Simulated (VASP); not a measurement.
# Ru (Fd-3m) in VASP: further runs

Ru is run at these levels: r2SCAN; tasks: single point.

Everything below comes from runs of VASP 6.6.1. Logs are shortened: lines on timing, memory, paths and dates and some standing lists are left out, and cuts for length are marked.

**1. The cell of the first run**

The structure is cubic, space group Fd-3m (No. 227). Conventional cell: a = 5.340 Å, b = 5.340 Å, c = 5.340 Å, α = 90.00°, β = 90.00°, γ = 90.00°. Ru (site symmetry -43m) has 4 Ru at 2.31 Å within 3.1 Å.

This isn't the form of Ru at room conditions, which is hcp.

**2. Single point, r2SCAN, collinear spin, ferromagnetic start (19.03 Å³/atom)**

POSCAR

```
Ru
1.0
    0.0000000000      2.6699874371      2.6699874371
    2.6699874371      0.0000000000      2.6699874371
    2.6699874371      2.6699874371      0.0000000000
Ru
2
Direct
    0.1250000000      0.1250000000      0.1250000000
    0.8750000000      0.8750000000      0.8750000000
```

INCAR.step1

```
PREC = Accurate
ENCUT = 620
ISMEAR = -1
SIGMA = 0.05
LREAL = False
LASPH = True
NELM = 200
ISPIN = 2
MAGMOM = 1 1
LMAXMIX = 4
NBANDS = 27
GGA = PE
ALGO = Normal
EDIFF = 1E-5
LWAVE = True
LCHARG = False
GGA_COMPAT = False
```

INCAR.step2

```
PREC = Accurate
ENCUT = 620
EDIFF = 1E-6
ISMEAR = -1
SIGMA = 0.05
LREAL = False
LASPH = True
NELM = 200
ALGO = Normal
ISIF = 2
LWAVE = False
LCHARG = True
ISPIN = 2
MAGMOM = 1 1
LORBIT = 11
LMAXMIX = 4
METAGGA = R2SCAN
LMIXTAU = True
LELF = True
LVHAR = True
NBANDS = 27
ISTART = 1
GGA_COMPAT = False
```

KPOINTS

```
Automatic mesh
0
Gamma
  11 11 11
```

Potentials or basis: VASP PAW PBE potentials, release 64 (Ru_sv).

Run with:

```console
$ cat potpaw_PBE.64/Ru_sv/POTCAR > POTCAR
$ cp INCAR.step1 INCAR
$ mpirun -np 1 vasp_std > vasp.out
$ cp INCAR.step2 INCAR
$ mpirun -np 1 vasp_std > vasp.out
```

OUTCAR:

```text
PREC = Accurate
   ENCUT = 620
   EDIFF = 1E-6
   ISMEAR = -1
   LREAL = False
   LASPH = True
   NELM = 200
   ISIF = 2
   ISPIN = 2
   LORBIT = 11
   METAGGA = R2SCAN
   ISTART = 1

 ion  position               nearest neighbor table
   1  0.125  0.125  0.125-   2 2.31   2 2.31   2 2.31   2 2.31
   2  0.875  0.875  0.875-   1 2.31   1 2.31   1 2.31   1 2.31

  LATTYP: Found a face centered cubic cell.
 ALAT       =     5.3399748742

  Lattice vectors:

 A1 = (   0.0000000000,   2.6699874371,   2.6699874371)
 A2 = (   2.6699874371,   0.0000000000,   2.6699874371)
 A3 = (   2.6699874371,   2.6699874371,   0.0000000000)

Analysis of symmetry for initial positions (statically):
=====================================================================
 Subroutine PRICEL returns:
 Original cell was already a primitive cell.

 Routine SETGRP: Setting up the symmetry group for a
 face centered cubic supercell.

 Subroutine GETGRP returns: Found 48 space group operations
 (whereof 12 operations were pure point group operations)
 out of a pool of 48 trial point group operations.

The static configuration has the point symmetry D_3d.
 The point group associated with its full space group is O_h .

Analysis of symmetry for dynamics (positions and initial velocities):
=====================================================================
 Subroutine PRICEL returns:
 Original cell was already a primitive cell.

 Routine SETGRP: Setting up the symmetry group for a
 face centered cubic supercell.

 Subroutine GETGRP returns: Found 48 space group operations
 (whereof 12 operations were pure point group operations)
 out of a pool of 48 trial point group operations.

The dynamic configuration has the point symmetry D_3d.
 The point group associated with its full space group is O_h .

Analysis of structural, dynamic, and magnetic symmetry:
=====================================================================
 Subroutine PRICEL returns:
 Original cell was already a primitive cell.

 Routine SETGRP: Setting up the symmetry group for a
 face centered cubic supercell.

 Subroutine GETGRP returns: Found 48 space group operations
 (whereof 12 operations were pure point group operations)
 out of a pool of 48 trial point group operations.

The overall configuration has the point symmetry D_3d.
 The point group associated with its full space group is O_h .

 Subroutine INISYM returns: Found 48 space group operations
 (whereof 12 operations are pure point group operations),
 and found     1 'primitive' translations

----------------------------------------------------------------------------------------

                                     Primitive cell

  volume of cell :      38.0678

  direct lattice vectors                    reciprocal lattice vectors
     0.000000000  2.669987437  2.669987437    -0.187266799  0.187266799  0.187266799
     2.669987437  0.000000000  2.669987437     0.187266799 -0.187266799  0.187266799
     2.669987437  2.669987437  0.000000000     0.187266799  0.187266799 -0.187266799

  length of vectors
     3.775932445  3.775932445  3.775932445     0.324355610  0.324355610  0.324355610

  position of ions in fractional coordinates (direct lattice)
     0.125000000  0.125000000  0.125000000
     0.875000000  0.875000000  0.875000000

  ion indices of the primitive-cell ions
   primitive index   ion index
                 1           1
                 2           2

----------------------------------------------------------------------------------------

 KPOINTS: Automatic mesh

Automatic generation of k-mesh.
 Grid dimensions read from file:
 generate k-points for:   11   11   11

 Generating k-lattice:

  Cartesian coordinates                     Fractional coordinates (reciprocal lattice)
    -0.017024254  0.017024254  0.017024254     0.090909091  0.000000000  0.000000000
     0.017024254 -0.017024254  0.017024254     0.000000000  0.090909091  0.000000000
     0.017024254  0.017024254 -0.017024254     0.000000000  0.000000000  0.090909091

  Length of vectors
     0.029486874  0.029486874  0.029486874

  Shift w.r.t. Gamma in fractional coordinates (k-lattice)
     0.000000000  0.000000000  0.000000000

 Subroutine IBZKPT returns following result:
 ===========================================

 Found     56 irreducible k-points:

 Following reciprocal coordinates:
            Coordinates               Weight
  0.000000  0.000000  0.000000      1.000000
  0.090909  0.000000  0.000000      8.000000
  0.181818  0.000000  0.000000      8.000000
  0.272727  0.000000  0.000000      8.000000
  0.363636  0.000000  0.000000      8.000000
  0.454545  0.000000  0.000000      8.000000
[... 16 lines left out ...]
 -0.272727  0.181818  0.000000     24.000000
 -0.181818  0.181818  0.000000     12.000000
 [... further k-points ...]
   k-points           NKPTS =     56   k-points in BZ     NKDIM =     56   number of bands    NBANDS=     27
   number of dos      NEDOS =    301   number of ions     NIONS =      2
   total plane-waves  NPLWV =  32768
   dimension x,y,z NGX =    32 NGY =   32 NGZ =   32
   dimension x,y,z NGXF=    64 NGYF=   64 NGZF=   64
   ions per type =               2
   NGX,Y,Z   is equivalent  to a cutoff of  14.09, 14.09, 14.09 a.u.
   NGXF,Y,Z  is equivalent  to a cutoff of  28.18, 28.18, 28.18 a.u.
 SYSTEM =  unknown system
   PREC   = accura    normal or accurate (medium, high low for compatibility)
   ISTART =      1    job   : 0-new  1-cont  2-samecut
   ICHARG =      0    charge: 1-file 2-atom 10-const
   ISPIN  =      2    spin polarized calculation?
   LNONCOLLINEAR =      F non collinear calculations
   LSORBIT =      F    spin-orbit coupling
   LASPH  =      T    aspherical Exc in radial PAW
   ENCUT  =  620.0 eV  45.57 Ry    6.75 a.u.   7.67  7.67  7.67*2*pi/ulx,y,z
   NELM   =    200;   NELMIN=  2; NELMDL=  0     # of ELM steps
   EDIFF  = 0.1E-05   stopping-criterion for ELM
   LREAL  =      F    real-space projection
   EDIFFG = 0.1E-04   stopping-criterion for IOM
   NSW    =      0    number of steps for IOM
   IBRION =     -1    ionic relax: 0-MD 1-quasi-New 2-CG
   NFREE  =      0    steps in history (QN), initial steepest desc. (CG)
   ISIF   =      2    stress and relaxation
   ISYM   =      2    0-nonsym 1-usesym 2-fastsym
   POTIM  = 0.5000    time-step for ionic-motion
   TEBEG  =    0.0;   TEEND  =   0.0 temperature during run
   PSTRESS=    0.0 pullay stress
   NELECT =      32.0000    total number of electrons
   NUPDOWN=      -1.0000    fix difference up-down
   EMIN   =  10.00;   EMAX   =-10.00  energy-range for DOS
   EFERMI =   0.00;   METHOD = LEGACY
   ISMEAR =    -1;   SIGMA  =   0.05  broadening in eV -4-tet -1-fermi 0-gaus
   EFERMI_NEDOS =   21; number of points for ismear=-14 and -15
   IALGO  =     38    algorithm
   IMIX   =      4    mixing-type and parameters
     AMIX     =   0.40;   BMIX     =  1.00
     AMIX_MAG =   1.60;   BMIX_MAG =  1.00
  volume/ion in A,a.u.               =      19.03       128.45
  Fermi-wavevector in a.u.,A,eV,Ry     =   1.545037  2.919697 32.479011  2.387140
  Thomas-Fermi vector in A             =   2.650473
   LORBIT       =     11    0 simple, 1 ext, 2 COOP (PROOUT), +10 PAW based schemes
   METAGGA = R2SCAN    functional components
   LHFCALC =     F    Hartree Fock is set to
   AEXX    =    0.0000 exact exchange contribution
   IVDW    =     0    specifies the selected vdW correction
   LEPSILON=     F    determine dielectric tensor
   LRPA    =     F    only Hartree local field effects (RPA)
 spin polarized calculation
  energy-cutoff  :      620.00
  volume of cell :       38.07
 maximum number of plane-waves:      1363
   NGX = 15   NGY = 15   NGZ = 15

 number of electron      32.0000007 magnetization      -0.0000095

 number of electron      32.0000007 magnetization       0.0000003

 Free energy of the ion-electron system (eV)
  ---------------------------------------------------
  ext. energy  EPLUGINS =         0.00000000
  ---------------------------------------------------
  free energy    TOTEN  =       -48.59419669 eV

  energy without entropy =      -48.57952827  energy(sigma->0) =      -48.58686248

 E-fermi :   9.4508     XC(G=0): -12.5946

 val. band max:        9.4364426571   @ k =   0.2727   0.1818   0.0000
 cond. band min:       9.5025431193   @ k =   0.3636   0.2727   0.0909
 fundamental gap:      0.0661004622
 Fermi energy:         9.4508151104

 spin component 1

 k-point     1 :       0.0000    0.0000    0.0000
  band No.  band energies     occupation
      1     -65.7891      1.00000
      2     -65.1028      1.00000
      3     -35.2949      1.00000
      4     -35.2949      1.00000
      5     -35.2949      1.00000
      6     -34.1794      1.00000
[... 19 lines left out ...]
     26      25.3687      0.00000
     27      25.3687      0.00000
[... 661 lines left out ...]
 k-point    24 :      -0.1818    0.1818    0.0000
  band No.  band energies     occupation
      1     -65.6910      1.00000
      2     -65.2054      1.00000
      3     -35.4465      1.00000
      4     -35.3672      1.00000
      5     -35.2086      1.00000
      6     -34.2644      1.00000
[... 19 lines left out ...]
     26      26.7584      0.00000
     27      27.6771      0.00000

 [... further k-points ...]

 spin component 2

 k-point     1 :       0.0000    0.0000    0.0000
  band No.  band energies     occupation
      1     -65.7891      1.00000
      2     -65.1028      1.00000
      3     -35.2949      1.00000
      4     -35.2949      1.00000
      5     -35.2949      1.00000
      6     -34.1794      1.00000
[... 19 lines left out ...]
     26      25.3687      0.00000
     27      25.3687      0.00000
[... 661 lines left out ...]
 k-point    24 :      -0.1818    0.1818    0.0000
  band No.  band energies     occupation
      1     -65.6910      1.00000
      2     -65.2054      1.00000
      3     -35.4465      1.00000
      4     -35.3672      1.00000
      5     -35.2086      1.00000
      6     -34.2644      1.00000
[... 19 lines left out ...]
     26      26.7584      0.00000
     27      27.6771      0.00000

 [... further k-points ...]

------------------------ aborting loop because EDIFF is reached ----------------------------------------

  FORCE on cell =-STRESS in cart. coord.  units (eV):
  Direction    XX          YY          ZZ          XY          YZ          ZX
  --------------------------------------------------------------------------------------
  -------------------------------------------------------------------------------------
  Total        1.9172692      1.9172692      1.9172692     -0.0000000      0.0000000     -0.0000000
  in kB       80.6930328     80.6930328     80.6930328     -0.0000000      0.0000000     -0.0000000
  external PRESSURE =      80.6930328 kB  Pullay stress =       0.0000000 kB

 VOLUME and BASIS-vectors are now :
 -----------------------------------------------------------------------------
  energy-cutoff  :      620.00
  volume of cell :       38.07
      direct lattice vectors                 reciprocal lattice vectors
     0.000000000  2.669987437  2.669987437    -0.187266799  0.187266799  0.187266799
     2.669987437  0.000000000  2.669987437     0.187266799 -0.187266799  0.187266799
     2.669987437  2.669987437  0.000000000     0.187266799  0.187266799 -0.187266799

 POSITION                                       TOTAL-FORCE (eV/Angst)
 -----------------------------------------------------------------------------------
      0.66750      0.66750      0.66750         0.000000      0.000000      0.000000
      4.67248      4.67248      4.67248        -0.000000     -0.000000     -0.000000
 -----------------------------------------------------------------------------------
    total drift:                                0.000000      0.000000     -0.000000

  FREE ENERGIE OF THE ION-ELECTRON SYSTEM (eV)
  ---------------------------------------------------
  free  energy   TOTEN  =       -48.5941966914 eV

  energy  without entropy=      -48.5795282684  energy(sigma->0) =      -48.58686248

 total charge

# of ion       s       p       d       tot
------------------------------------------
    1        2.274   6.053   5.493  13.820
    2        2.274   6.053   5.493  13.820
--------------------------------------------------
tot          4.548  12.106  10.986  27.641

 magnetization (x)

# of ion       s       p       d       tot
------------------------------------------
    1       -0.000  -0.000   0.000   0.000
    2       -0.000  -0.000   0.000   0.000
--------------------------------------------------
tot         -0.000  -0.000   0.000   0.000
```

Wall time 5.8 min (1 thread of AMD EPYC 9R45 (Zen 5), shared host); peak memory 0.24 GiB.

What came out:

| Item | Value |
| --- | --- |
| Free energy | -48.5942 eV |
| Pressure | 8.1 GPa |
| Band gap on the k mesh | zero (filled and empty bands overlap) |
| Net moment | 0.00 μB per cell |
| Valence electrons inside the program's atomic spheres | Ru 13.82 |

Caveat: the cell stands under pressure; the PAW data sets were made with another functional, which shifts forces and pressure a little.

[end of part 1 of 2]

The gap in the log of VASP goes by the Fermi energy; the results here count the filled bands.